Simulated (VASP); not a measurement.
# LiBiSe2 (R-3m) in VASP: further runs

LiBiSe2 is run at these levels: LDA, PBE, PBEsol, r2SCAN; tasks: single point, relaxation of cell and atoms.

Program: VASP 6.6.1. These are calculated values, not measurements. Logs are shortened: lines on timing, memory, paths and dates and some standing lists are left out, and cuts for length are marked.

### 1 The cell of the first run

The structure is trigonal, space group R-3m (No. 166). Conventional cell: a = 4.120 Å, b = 4.120 Å, c = 19.840 Å, α = 90.00°, β = 90.00°, γ = 120.00°. Li (site symmetry -3m) has 6 Se at 2.85 Å within 3.8 Å. Bi (site symmetry -3m) has 6 Se at 2.95 Å within 3.9 Å. Se (site symmetry 3m) has 3 Li at 2.85 Å and 3 Bi at 2.95 Å and 12 Se at 3.94 to 4.21 Å within 4.3 Å.

### 2 Single point, LDA

The input, INCAR:

```
  ALGO = Normal
  EDIFF = 1E-7
  ENCUT = 520
  GGA = CA
  ISIF = 2
  ISMEAR = 0
  LASPH = True
  LCHARG = True
  LELF = True
  LREAL = False
  LVHAR = True
  LWAVE = False
  NBANDS = 23
  NELM = 80
  PREC = Accurate
  SIGMA = 0.01
```

The input, KPOINTS:

```
k-points
0
Gamma
  8 8 8
```

The input, POSCAR:

```
LiBiSe2
1.0
    2.0599089268      1.1892889734      6.6134011414
   -2.0599089268      1.1892889734      6.6134011414
    0.0000000000     -2.3785779468      6.6134011414
Li Bi Se
1 1 2
Direct
    1.0000000000      0.0000000000      0.0000000000
    0.5000000000      0.5000000000      0.5000000000
    0.2543314314      0.2543314314      0.2543314314
    0.7456685686      0.7456685686      0.7456685686
```

Potentials or basis: VASP PAW LDA potentials, release 64 (Li_sv, Bi_d, Se).

Command:

```
> cat potpaw_LDA.64/Li_sv/POTCAR potpaw_LDA.64/Bi_d/POTCAR potpaw_LDA.64/Se/POTCAR > POTCAR
> mpirun -np 1 vasp_std > vasp.out
```

OUTCAR:

```text
EDIFF = 1E-7
   ENCUT = 520
   GGA = CA
   ISIF = 2
   ISMEAR = 0
   LASPH = True
   LREAL = False
   NELM = 80
   PREC = Accurate

 ion  position               nearest neighbor table
   1  0.000  0.000  0.000-
   2  0.500  0.500  0.500-   3 2.95   3 2.95   4 2.95   4 2.95   3 2.95   4 2.95
   3  0.254  0.254  0.254-   2 2.95   2 2.95   2 2.95
   4  0.746  0.746  0.746-   2 2.95   2 2.95   2 2.95

  LATTYP: Found a trigonal (rhomboedric) cell.
 ALAT       =     7.0281368588
 COS(alpha) =     0.8281911167

  Lattice vectors:

 A1 = (   2.0599089268,   1.1892889734,   6.6134011414)
 A2 = (  -2.0599089268,   1.1892889734,   6.6134011414)
 A3 = (   0.0000000000,  -2.3785779468,   6.6134011414)

Analysis of symmetry for initial positions (statically):
=====================================================================
 Subroutine PRICEL returns:
 Original cell was already a primitive cell.

 Routine SETGRP: Setting up the symmetry group for a
 trigonal (rhombohedral) supercell.

 Subroutine GETGRP returns: Found 12 space group operations
 (whereof 12 operations were pure point group operations)
 out of a pool of 12 trial point group operations.

The static configuration has the point symmetry D_3d.

Analysis of symmetry for dynamics (positions and initial velocities):
=====================================================================
 Subroutine PRICEL returns:
 Original cell was already a primitive cell.

 Routine SETGRP: Setting up the symmetry group for a
 trigonal (rhombohedral) supercell.

 Subroutine GETGRP returns: Found 12 space group operations
 (whereof 12 operations were pure point group operations)
 out of a pool of 12 trial point group operations.

The dynamic configuration has the point symmetry D_3d.

 Subroutine INISYM returns: Found 12 space group operations
 (whereof 12 operations are pure point group operations),
 and found     1 'primitive' translations

----------------------------------------------------------------------------------------

                                     Primitive cell

[... 87 lines left out ...]
   ICHARG =      2    charge: 1-file 2-atom 10-const
   ISPIN  =      1    spin polarized calculation?
   LNONCOLLINEAR =      F non collinear calculations
   LSORBIT =      F    spin-orbit coupling
   LASPH  =      T    aspherical Exc in radial PAW
   ENCUT  =  520.0 eV  38.22 Ry    6.18 a.u.  13.07 13.07 13.07*2*pi/ulx,y,z
   NELM   =     80;   NELMIN=  2; NELMDL= -5     # of ELM steps
   EDIFF  = 0.1E-06   stopping-criterion for ELM
   LREAL  =      F    real-space projection
   EDIFFG = 0.1E-05   stopping-criterion for IOM
   NSW    =      0    number of steps for IOM
   IBRION =     -1    ionic relax: 0-MD 1-quasi-New 2-CG
   NFREE  =      0    steps in history (QN), initial steepest desc. (CG)
   ISIF   =      2    stress and relaxation
   ISYM   =      2    0-nonsym 1-usesym 2-fastsym
   POTIM  = 0.5000    time-step for ionic-motion
   TEBEG  =    0.0;   TEEND  =   0.0 temperature during run
   PSTRESS=    0.0 pullay stress
   NELECT =      30.0000    total number of electrons
   NUPDOWN=      -1.0000    fix difference up-down
   EMIN   =  10.00;   EMAX   =-10.00  energy-range for DOS
   EFERMI =   0.00;   METHOD = LEGACY
   ISMEAR =     0;   SIGMA  =   0.01  broadening in eV -4-tet -1-fermi 0-gaus
   EFERMI_NEDOS =   21; number of points for ismear=-14 and -15
   IALGO  =     38    algorithm
   IMIX   =      4    mixing-type and parameters
     AMIX     =   0.40;   BMIX     =  1.00
     AMIX_MAG =   1.60;   BMIX_MAG =  1.00
  volume/ion in A,a.u.               =      24.30       164.00
  Fermi-wavevector in a.u.,A,eV,Ry     =   1.106313  2.090629 16.652562  1.223929
  Thomas-Fermi vector in A             =   2.242812
   LORBIT       =      0    0 simple, 1 ext, 2 COOP (PROOUT), +10 PAW based schemes
   GGA     = CA    functional components
   LHFCALC =     F    Hartree Fock is set to
   AEXX    =    0.0000 exact exchange contribution
   IVDW    =     0    specifies the selected vdW correction
   LEPSILON=     F    determine dielectric tensor
   LRPA    =     F    only Hartree local field effects (RPA)
 non-spin polarized calculation
 Gauss-broadening in eV      SIGMA  =   0.01
  energy-cutoff  :      520.00
  volume of cell :       97.21
 maximum number of plane-waves:      2645
 NGX is ok and might be reduce to    54

 number of electron      29.9999995 magnetization

 Free energy of the ion-electron system (eV)
  ---------------------------------------------------
  ext. energy  EPLUGINS =         0.00000000
  ---------------------------------------------------
  free energy    TOTEN  =       -17.81247191 eV

  energy without entropy =      -17.81247191  energy(sigma->0) =      -17.81247191

 E-fermi :   3.9817     XC(G=0):  -9.5246

 val. band max:        3.8618542914   @ k =   0.5000   0.5000   0.5000
 cond. band min:       4.7797636078   @ k =   0.5000   0.5000   0.5000
 fundamental gap:      0.9179093164
 Fermi energy:         3.9816945105

 k-point     1 :       0.0000    0.0000    0.0000
  band No.  band energies     occupation
      1     -40.9970      2.00000
      2     -18.9105      2.00000
      3     -18.9105      2.00000
      4     -18.9013      2.00000
      5     -18.8904      2.00000
      6     -18.8904      2.00000
[... 613 lines left out ...]
     22      11.2164      0.00000
     23      11.4126      0.00000

 [... further k-points ...]

------------------------ aborting loop because EDIFF is reached ----------------------------------------

  FORCE on cell =-STRESS in cart. coord.  units (eV):
  Direction    XX          YY          ZZ          XY          YZ          ZX
  --------------------------------------------------------------------------------------
  -------------------------------------------------------------------------------------
  Total       -1.6800958     -1.6800958     -1.7239279      0.0000000      0.0000000      0.0000000
  in kB      -27.6906468    -27.6906468    -28.4130695      0.0000000      0.0000000      0.0000000
  external PRESSURE =     -27.9314544 kB  Pullay stress =       0.0000000 kB

 VOLUME and BASIS-vectors are now :
 -----------------------------------------------------------------------------
  energy-cutoff  :      520.00
  volume of cell :       97.21
      direct lattice vectors                 reciprocal lattice vectors
     2.059908927  1.189288973  6.613401141     0.242729178  0.140139756  0.050402709
    -2.059908927  1.189288973  6.613401141    -0.242729178  0.140139756  0.050402709
     0.000000000 -2.378577947  6.613401141     0.000000000 -0.280279512  0.050402709

 POSITION                                       TOTAL-FORCE (eV/Angst)
 -----------------------------------------------------------------------------------
      0.00000      0.00000      0.00000         0.000000     -0.000000      0.000000
      0.00000      0.00000      9.92010        -0.000000     -0.000000      0.000000
      0.00000      0.00000      5.04599         0.000000     -0.000000     -0.059155
      0.00000      0.00000     14.79422         0.000000      0.000000      0.059155
 -----------------------------------------------------------------------------------
    total drift:                               -0.000000     -0.000000      0.000000

  FREE ENERGIE OF THE ION-ELECTRON SYSTEM (eV)
  ---------------------------------------------------
  free  energy   TOTEN  =       -17.8124719058 eV

  energy  without entropy=      -17.8124719058  energy(sigma->0) =      -17.81247191
```

stdout:

```text
POSCAR found type information on POSCAR LiBiSe
 POSCAR found :  3 types and       4 ions
 scaLAPACK will be used
 LDA part: xc-table for (Slater(with rela. corr.)+CA(PZ))
 , standard interpolation
 POSCAR, INCAR and KPOINTS ok, starting setup
 FFT: planning ... GRIDC
 FFT: planning ... GRID_SOFT
 FFT: planning ... GRID
 WAVECAR not read
 entering main loop
```

It took 7.1 min on 1 thread of Intel Xeon Platinum 8488C (Sapphire Rapids), shared host; peak memory 0.39 GiB.

Results:

```yaml
Free_energy: -17.8125 eV
Largest_force: 0.059 eV/Å
Band_gap_on_the_k_mesh: 0.92 eV
```

Forces on the atoms (eV/Å):
```
Li   0.000  0.000  0.000
Bi   0.000  0.000  0.000
Se   0.000  0.000 -0.059
Se   0.000  0.000  0.059
```

Caveat: the cutoff is under 1.25 times the usual one of these potentials, so pressure, stress and relaxed cells hold a basis-set (Pulay) error; spin-orbit coupling is left out, which moves the levels of the heavy elements. A k mesh can miss the band edges.

### 3 Single point, PBE

This run uses another cell than the first one, of 24.57 Å³/atom.

The input, INCAR:

```
  PREC = Accurate
  ENCUT = 520
  EDIFF = 1E-6
  ISMEAR = -1
  SIGMA = 0.02
  LREAL = False
  LASPH = True
  NELM = 80
  ALGO = Normal
  ISIF = 2
  LWAVE = False
  LCHARG = False
  GGA = PE
  NBANDS = 23
```

The input, KPOINTS:

```
regular mesh
0
Gamma
  8 8 8
```

The input, POSCAR:

```
LiBiSe2
1.0
    2.0698498512      1.1950283688      6.6217657026
   -2.0698498512      1.1950283688      6.6217657026
    0.0000000000     -2.3900567376      6.6217657026
Li Bi Se
1 1 2
Direct
    1.0000000000      0.0000000000      0.0000000000
    0.5000000000      0.5000000000      0.5000000000
    0.2550503263      0.2550503263      0.2550503263
    0.7449496737      0.7449496737      0.7449496737
```

Potentials or basis: VASP PAW PBE potentials, release 64 (Li_sv, Bi_d, Se).

Command:

```
> cat potpaw_PBE.64/Li_sv/POTCAR potpaw_PBE.64/Bi_d/POTCAR potpaw_PBE.64/Se/POTCAR > POTCAR
> mpirun -np 1 vasp_std > vasp.out
```

Wall time 6.6 min (1 thread of Intel Xeon Platinum 8488C (Sapphire Rapids), shared host); peak memory 0.48 GiB.

Results (log left out):

- Free energy: -15.7086 eV
- Largest force: 0.004 eV/Å
- Band gap on the k mesh: 1.01 eV

Forces on the atoms (eV/Å):
```
Li   0.000  0.000  0.000
Bi   0.000  0.000  0.000
Se   0.000  0.000  0.004
Se   0.000  0.000 -0.004
```

Levels at points of the mesh, in eV from the valence-band top:
| k point | band 11 | band 12 | band 13 | band 14 | band 15 | band 16 | band 17 | band 18 | band 19 | band 20 |
| --- | --- | --- | --- | --- | --- | --- | --- | --- | --- | --- |
| (0.00, 0.00, 0.00) | -1.24 | -1.24 | -1.23 | -0.90 | -0.90 | 1.39 | 2.16 | 2.16 | 5.65 | 7.21 |
| (0.50, 0.00, 0.00) | -3.24 | -2.56 | -2.41 | -1.45 | -1.02 | 1.93 | 3.45 | 3.79 | 5.19 | 7.10 |
| (0.50, 0.50, 0.00) | -2.83 | -2.75 | -2.05 | -0.83 | -0.79 | 1.55 | 2.56 | 2.91 | 4.20 | 6.98 |
| (0.50, 0.50, 0.50) | -1.41 | -1.41 | -0.74 | -0.74 | 0.00 | 1.01 | 2.33 | 2.33 | 5.00 | 6.56 |

Caveat: the cutoff is under 1.25 times the usual one of these potentials, so pressure, stress and relaxed cells hold a basis-set (Pulay) error; spin-orbit coupling is left out, which moves the levels of the heavy elements.

(Continued in part 2 of 3.)
